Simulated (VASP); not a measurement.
# ThF3 (Fm-3m) in VASP: further runs

Runs on ThF3. Level: PBEsol. Tasks: single point.

Program: VASP 6.6.1. These are calculated values, not measurements. Logs are shortened: lines on timing, memory, paths and dates and some standing lists are left out, and cuts for length are marked.

## 1. The cell of the first run

It takes space group Fm-3m (No. 225, cubic). Conventional cell: a = 5.720 Å, b = 5.720 Å, c = 5.720 Å, α = 90.00°, β = 90.00°, γ = 90.00°. Within 3.3 Å of Th (site symmetry m-3m) lie 14 F at 2.48 to 2.86 Å. F (site symmetry m-3m) has 8 F at 2.48 Å and 6 Th at 2.86 Å within 3.3 Å. F (site symmetry -43m) has 4 Th at 2.48 Å and 10 F at 2.48 to 2.86 Å within 3.3 Å.

## 2. Single point, PBEsol (11.70 Å³/atom)

Contents of INCAR:

```
SYSTEM = ThF3
PREC = Accurate
ENCUT = 520
EDIFF = 1E-7
ISMEAR = 0
SIGMA = 0.05
LREAL = .False.
LASPH = .True.
NELM = 100
ALGO = Normal
ISIF = 2
LWAVE = .False.
LCHARG = .False.
GGA = PS
NBANDS = 24
```

Contents of KPOINTS:

```
Automatic mesh
0
Gamma
  10 10 10
  0 0 0
```

Contents of POSCAR:

```
ThF3
1.0
    0.0000000000      2.8598872067      2.8598872067
    2.8598872067      0.0000000000      2.8598872067
    2.8598872067      2.8598872067      0.0000000000
Th F
1 3
Direct
    0.0000000000      0.0000000000      0.0000000000
    0.5000000000      0.5000000000      0.5000000000
    0.2500000000      0.2500000000      0.2500000000
    0.7500000000      0.7500000000      0.7500000000
```

Potentials or basis: VASP PAW PBE potentials, release 64 (Th, F).

Run with:

```console
$ cat potpaw_PBE.64/Th/POTCAR potpaw_PBE.64/F/POTCAR > POTCAR
$ mpirun -np 1 vasp_std > vasp.out
```

OUTCAR:

```text
SYSTEM = ThF3
   PREC = Accurate
   ENCUT = 520
   EDIFF = 1E-7
   ISMEAR = 0
   LREAL = .False.
   LASPH = .True.
   NELM = 100
   ISIF = 2
   GGA = PS

 ion  position               nearest neighbor table
   1  0.000  0.000  0.000-   4 2.48   4 2.48   4 2.48   3 2.48   4 2.48   3 2.48   3 2.48   3 2.48

   2  0.500  0.500  0.500-
   3  0.250  0.250  0.250-   1 2.48   1 2.48   1 2.48   1 2.48
   4  0.750  0.750  0.750-   1 2.48   1 2.48   1 2.48   1 2.48

  LATTYP: Found a face centered cubic cell.
 ALAT       =     5.7197744134

  Lattice vectors:

 A1 = (   0.0000000000,   2.8598872067,   2.8598872067)
 A2 = (   2.8598872067,   0.0000000000,   2.8598872067)
 A3 = (   2.8598872067,   2.8598872067,   0.0000000000)

Analysis of symmetry for initial positions (statically):
=====================================================================
 Subroutine PRICEL returns:
 Original cell was already a primitive cell.

 Routine SETGRP: Setting up the symmetry group for a
 face centered cubic supercell.

 Subroutine GETGRP returns: Found 48 space group operations
 (whereof 48 operations were pure point group operations)
 out of a pool of 48 trial point group operations.

The static configuration has the point symmetry O_h .

Analysis of symmetry for dynamics (positions and initial velocities):
=====================================================================
 Subroutine PRICEL returns:
 Original cell was already a primitive cell.

 Routine SETGRP: Setting up the symmetry group for a
 face centered cubic supercell.

 Subroutine GETGRP returns: Found 48 space group operations
 (whereof 48 operations were pure point group operations)
 out of a pool of 48 trial point group operations.

The dynamic configuration has the point symmetry O_h .

 Subroutine INISYM returns: Found 48 space group operations
 (whereof 48 operations are pure point group operations),
 and found     1 'primitive' translations

----------------------------------------------------------------------------------------

                                     Primitive cell

  volume of cell :      46.7818

  direct lattice vectors                    reciprocal lattice vectors
     0.000000000  2.859887207  2.859887207    -0.174832070  0.174832070  0.174832070
     2.859887207  0.000000000  2.859887207     0.174832070 -0.174832070  0.174832070
     2.859887207  2.859887207  0.000000000     0.174832070  0.174832070 -0.174832070

  length of vectors
     4.044491275  4.044491275  4.044491275     0.302818028  0.302818028  0.302818028

  position of ions in fractional coordinates (direct lattice)
     0.000000000  0.000000000  0.000000000
     0.500000000  0.500000000  0.500000000
     0.250000000  0.250000000  0.250000000
     0.750000000  0.750000000  0.750000000

  ion indices of the primitive-cell ions
   primitive index   ion index
                 1           1
                 2           2
                 3           3
                 4           4

----------------------------------------------------------------------------------------

 KPOINTS: Automatic mesh

Automatic generation of k-mesh.
 Grid dimensions read from file:
 generate k-points for:   10   10   10

 Generating k-lattice:

  Cartesian coordinates                     Fractional coordinates (reciprocal lattice)
    -0.017483207  0.017483207  0.017483207     0.100000000  0.000000000  0.000000000
     0.017483207 -0.017483207  0.017483207     0.000000000  0.100000000  0.000000000
     0.017483207  0.017483207 -0.017483207     0.000000000  0.000000000  0.100000000

  Length of vectors
     0.030281803  0.030281803  0.030281803

  Shift w.r.t. Gamma in fractional coordinates (k-lattice)
     0.000000000  0.000000000  0.000000000

 Subroutine IBZKPT returns following result:
 ===========================================

 Found     47 irreducible k-points:

 Following reciprocal coordinates:
            Coordinates               Weight
  0.000000  0.000000  0.000000      1.000000
  0.100000  0.000000  0.000000      8.000000
  0.200000  0.000000  0.000000      8.000000
  0.300000  0.000000  0.000000      8.000000
  0.400000  0.000000  0.000000      8.000000
  0.500000  0.000000  0.000000      4.000000
[... 16 lines left out ...]
  0.300000  0.300000  0.000000      6.000000
  0.400000  0.300000  0.000000     24.000000
 [... further k-points ...]
   k-points           NKPTS =     47   k-points in BZ     NKDIM =     47   number of bands    NBANDS=     24
   number of dos      NEDOS =    301   number of ions     NIONS =      4
   total plane-waves  NPLWV =  27000
   dimension x,y,z NGX =    30 NGY =   30 NGZ =   30
   dimension x,y,z NGXF=    60 NGYF=   60 NGZF=   60
   ions per type =               1   3
   NGX,Y,Z   is equivalent  to a cutoff of  12.33, 12.33, 12.33 a.u.
   NGXF,Y,Z  is equivalent  to a cutoff of  24.66, 24.66, 24.66 a.u.
 SYSTEM =  ThF3
   PREC   = accura    normal or accurate (medium, high low for compatibility)
   ISTART =      0    job   : 0-new  1-cont  2-samecut
   ICHARG =      2    charge: 1-file 2-atom 10-const
   ISPIN  =      1    spin polarized calculation?
   LNONCOLLINEAR =      F non collinear calculations
   LSORBIT =      F    spin-orbit coupling
   LASPH  =      T    aspherical Exc in radial PAW
   ENCUT  =  520.0 eV  38.22 Ry    6.18 a.u.   7.52  7.52  7.52*2*pi/ulx,y,z
   NELM   =    100;   NELMIN=  2; NELMDL= -5     # of ELM steps
   EDIFF  = 0.1E-06   stopping-criterion for ELM
   LREAL  =      F    real-space projection
   EDIFFG = 0.1E-05   stopping-criterion for IOM
   NSW    =      0    number of steps for IOM
   IBRION =     -1    ionic relax: 0-MD 1-quasi-New 2-CG
   NFREE  =      0    steps in history (QN), initial steepest desc. (CG)
   ISIF   =      2    stress and relaxation
   ISYM   =      2    0-nonsym 1-usesym 2-fastsym
   POTIM  = 0.5000    time-step for ionic-motion
   TEBEG  =    0.0;   TEEND  =   0.0 temperature during run
   PSTRESS=    0.0 pullay stress
   NELECT =      33.0000    total number of electrons
   NUPDOWN=      -1.0000    fix difference up-down
   EMIN   =  10.00;   EMAX   =-10.00  energy-range for DOS
[... 5 lines left out ...]
     AMIX     =   0.40;   BMIX     =  1.00
     AMIX_MAG =   1.60;   BMIX_MAG =  1.00
  volume/ion in A,a.u.               =      11.70        78.92
  Fermi-wavevector in a.u.,A,eV,Ry     =   1.457317  2.753929 28.895667  2.123772
  Thomas-Fermi vector in A             =   2.574132
   LORBIT       =      0    0 simple, 1 ext, 2 COOP (PROOUT), +10 PAW based schemes
   GGA     = PS    functional components
   LHFCALC =     F    Hartree Fock is set to
   AEXX    =    0.0000 exact exchange contribution
   IVDW    =     0    specifies the selected vdW correction
   LEPSILON=     F    determine dielectric tensor
   LRPA    =     F    only Hartree local field effects (RPA)
 non-spin polarized calculation
 Gauss-broadening in eV      SIGMA  =   0.05
  energy-cutoff  :      520.00
  volume of cell :       46.78
 maximum number of plane-waves:      1295
   NGX = 15   NGY = 15   NGZ = 15

 number of electron      33.0000010 magnetization

 Free energy of the ion-electron system (eV)
  ---------------------------------------------------
  ext. energy  EPLUGINS =         0.00000000
  ---------------------------------------------------
  free energy    TOTEN  =       -27.39166476 eV

  energy without entropy =      -27.38714947  energy(sigma->0) =      -27.38940711

 E-fermi :  10.9379     XC(G=0): -12.0624

 val. band max:       10.9079790865   @ k =  -0.2000   0.1000   0.0000
 cond. band min:      10.9429321889   @ k =   0.1000   0.1000   0.0000
 fundamental gap:      0.0349531024
 Fermi energy:        10.9379222857

 k-point     1 :       0.0000    0.0000    0.0000
  band No.  band energies     occupation
      1     -30.8886      2.00000
      2     -18.2131      2.00000
      3     -17.6768      2.00000
      4     -15.6528      2.00000
      5      -8.8328      2.00000
      6      -8.8328      2.00000
[... 16 lines left out ...]
     23      12.0510      0.00000
     24      12.1319      0.00000

 k-point     2 :       0.1000    0.0000    0.0000
  band No.  band energies     occupation
      1     -30.8777      2.00000
      2     -18.2391      2.00000
      3     -17.6962      2.00000
      4     -15.6751      2.00000
      5      -8.8574      2.00000
      6      -8.8574      2.00000
[... 16 lines left out ...]
     23      12.0366      0.00000
     24      12.0671      0.00000

 k-point     3 :       0.2000    0.0000    0.0000
  band No.  band energies     occupation
      1     -30.8490      2.00000
      2     -18.2994      2.00000
      3     -17.7545      2.00000
      4     -15.7360      2.00000
      5      -8.9204      2.00000
      6      -8.9204      2.00000
[... 16 lines left out ...]
     23      12.0146      0.00000
     24      12.2392      0.00000

 k-point     4 :       0.3000    0.0000    0.0000
  band No.  band energies     occupation
      1     -30.8130      2.00000
      2     -18.3617      2.00000
      3     -17.8391      2.00000
      4     -15.8182      2.00000
      5      -8.9952      2.00000
      6      -8.9952      2.00000
[... 16 lines left out ...]
     23      12.0351      0.00000
     24      12.5545      0.00000

 k-point     5 :       0.4000    0.0000    0.0000
  band No.  band energies     occupation
      1     -30.7836      2.00000
      2     -18.4035      2.00000
      3     -17.9148      2.00000
      4     -15.8907      2.00000
      5      -9.0536      2.00000
      6      -9.0536      2.00000
[... 16 lines left out ...]
     23      12.1448      0.00000
     24      12.8720      0.00000

 k-point     6 :       0.5000    0.0000    0.0000
  band No.  band energies     occupation
      1     -30.7723      2.00000
      2     -18.4182      2.00000
      3     -17.9450      2.00000
      4     -15.9198      2.00000
      5      -9.0754      2.00000
      6      -9.0754      2.00000
[... 16 lines left out ...]
     23      12.2614      0.00000
     24      12.6852      0.00000
[... 379 lines left out ...]
 k-point    21 :      -0.3000    0.2000    0.0000
  band No.  band energies     occupation
      1     -30.7730      2.00000
      2     -18.3376      2.00000
      3     -18.0091      2.00000
      4     -15.9270      2.00000
      5      -9.0827      2.00000
      6      -9.0119      2.00000
[... 16 lines left out ...]
     23      12.1357      0.00000
     24      12.3662      0.00000

 k-point    22 :      -0.2000    0.2000    0.0000
  band No.  band energies     occupation
      1     -30.8008      2.00000
      2     -18.3479      2.00000
      3     -17.8948      2.00000
      4     -15.8506      2.00000
      5      -9.0586      2.00000
      6      -8.9828      2.00000
[... 16 lines left out ...]
     23      12.0345      0.00000
     24      12.1854      0.00000

 k-point    23 :       0.3000    0.3000    0.0000
  band No.  band energies     occupation
      1     -30.7886      2.00000
      2     -18.4175      2.00000
      3     -17.8368      2.00000
      4     -15.8772      2.00000
      5      -9.2978      2.00000
      6      -9.2978      2.00000
[... 16 lines left out ...]
     23      11.9604      0.00000
     24      11.9604      0.00000

 k-point    24 :       0.4000    0.3000    0.0000
  band No.  band energies     occupation
      1     -30.7655      2.00000
      2     -18.4347      2.00000
      3     -17.8967      2.00000
      4     -15.9412      2.00000
      5      -9.3693      2.00000
      6      -9.3248      2.00000
[... 16 lines left out ...]
     23      11.9276      0.00000
     24      12.1533      0.00000

 [... further k-points ...]

------------------------ aborting loop because EDIFF is reached ----------------------------------------

  FORCE on cell =-STRESS in cart. coord.  units (eV):
  Direction    XX          YY          ZZ          XY          YZ          ZX
  --------------------------------------------------------------------------------------
  -------------------------------------------------------------------------------------
  Total        1.8876579      1.8876579      1.8876579      0.0000000     -0.0000000      0.0000000
  in kB       64.6483086     64.6483086     64.6483086      0.0000000     -0.0000000      0.0000000
  external PRESSURE =      64.6483086 kB  Pullay stress =       0.0000000 kB

 VOLUME and BASIS-vectors are now :
 -----------------------------------------------------------------------------
  energy-cutoff  :      520.00
  volume of cell :       46.78
      direct lattice vectors                 reciprocal lattice vectors
     0.000000000  2.859887207  2.859887207    -0.174832070  0.174832070  0.174832070
     2.859887207  0.000000000  2.859887207     0.174832070 -0.174832070  0.174832070
     2.859887207  2.859887207  0.000000000     0.174832070  0.174832070 -0.174832070

 POSITION                                       TOTAL-FORCE (eV/Angst)
 -----------------------------------------------------------------------------------
      0.00000      0.00000      0.00000        -0.000000      0.000000     -0.000000
      2.85989      2.85989      2.85989        -0.000000      0.000000     -0.000000
      1.42994      1.42994      1.42994         0.000000      0.000000      0.000000
      4.28983      4.28983      4.28983        -0.000000     -0.000000     -0.000000
 -----------------------------------------------------------------------------------
    total drift:                                0.000000     -0.000000      0.000000

  FREE ENERGIE OF THE ION-ELECTRON SYSTEM (eV)
  ---------------------------------------------------
  free  energy   TOTEN  =       -27.3916647590 eV

  energy  without entropy=      -27.3871494685  energy(sigma->0) =      -27.38940711
```

Run time: 38 s. Hardware: 1 thread of Intel Xeon 6975P-C (Granite Rapids), shared host; peak memory 0.21 GiB.

Results:

| Quantity | Value |
| --- | --- |
| Free energy | -27.3917 eV |
| Pressure | 6.5 GPa |
| Band gap on the k mesh | zero (an odd number of electrons rules out a gap without spin polarisation) |

Caveat: the cell stands under pressure; the PAW data sets were made with another functional, which shifts forces and pressure a little; spin-orbit coupling is left out, which moves the levels of the heavy elements; an odd number of electrons without spin polarisation forces a metal; a magnetic or distorted state may lie lower.

(Continued in part 2 of 2.)

The gap in the log of VASP goes by the Fermi energy; the results here count the filled bands.